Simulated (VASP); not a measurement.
Here is a VASP 6.6.1 calculation.

Contents of INCAR:

```
PREC     = Accurate       # precision mode
ENCUT    = 600            # plane-wave cutoff, eV
EDIFF    = 1E-6           # SCF threshold, eV
ISMEAR   = 0              # smearing method
SIGMA    = 0.1            # smearing width, eV
LREAL    = F              # projectors in reciprocal space
LASPH    = T              # aspherical terms in the spheres
NELM     = 60             # most SCF steps
ALGO     = Fast           # electronic algorithm
ISIF     = 3              # what is computed and relaxed
LWAVE    = F              # write WAVECAR
LCHARG   = F              # write CHGCAR
GGA      = PS             # functional
IBRION   = 2              # ionic algorithm
NSW      = 80             # ionic steps
EDIFFG   = -0.015         # ionic threshold
```

Contents of KPOINTS:

```
regular mesh
0
Gamma
  8 12 12
```

File POSCAR:

```
Cu5Au
1.0
    0.0000000000      0.0000000000     -4.2285655924
   -3.8671702635     -2.2327117927      0.0000000000
    0.0000000000      4.4654235853      0.0000000000
Cu Au
5 1
Direct
    0.7500000000      0.6666666667      0.6666666667
    0.7500000000      1.0000000000      0.3333333333
    0.7500000000      0.3333333333      0.0000000000
    0.2500000000      0.3333333333      0.3333333333
    0.2500000000      0.6666666667      1.0000000000
    0.2500000000      1.0000000000      0.6666666667
```

Potentials or basis: VASP PAW PBE potentials, release 64 (Cu, Au).

Command:

```console
$ cat potpaw_PBE.64/Cu/POTCAR potpaw_PBE.64/Au/POTCAR > POTCAR
$ mpirun -np 1 vasp_std > vasp.out
```

Q: Predict the band gap on the k mesh.

A: Zero (bands 33 and 34 overlap by 4.58 eV).

Q: Predict the space group after relaxing (to 0.1 Å).

A: P-62m (No. 189).

Q: What does it give for the relaxed cell?

A: a = 4.237 Å, b = 4.505 Å, c = 4.505 Å, α = 120.00°, β = 90.00°, γ = 90.00°.

Q: Estimate the relaxed volume.

A: 12.41 Å³/atom.

Final structure:
```yaml
crystal:
  lattice:
    - [0.00000, 0.00000, -4.23716]
    - [-3.90114, -2.25232, 0.00000]
    - [0.00000, 4.50464, 0.00000]
  atoms:
    - { symbol: Cu, position: [0.75000, 0.65306, 0.66667] }
    - { symbol: Cu, position: [0.75000, 0.00000, 0.31973] }
    - { symbol: Cu, position: [0.75000, 0.34694, 0.01361] }
    - { symbol: Cu, position: [0.25000, 0.33333, 0.33333] }
    - { symbol: Cu, position: [0.25000, 0.66667, 0.00000] }
    - { symbol: Au, position: [0.25000, 0.00000, 0.66667] }
```

Caveat: the PAW data sets were made with another functional, which shifts forces and pressure a little; spin-orbit coupling is left out, which moves the levels of the heavy elements.

Cost: the PBEsol cell relaxation behind this (6 atoms in its input) needed 26 min of wall time on one MPI rank of Intel Xeon Platinum 8559C (Emerald Rapids). The host was shared with other jobs.
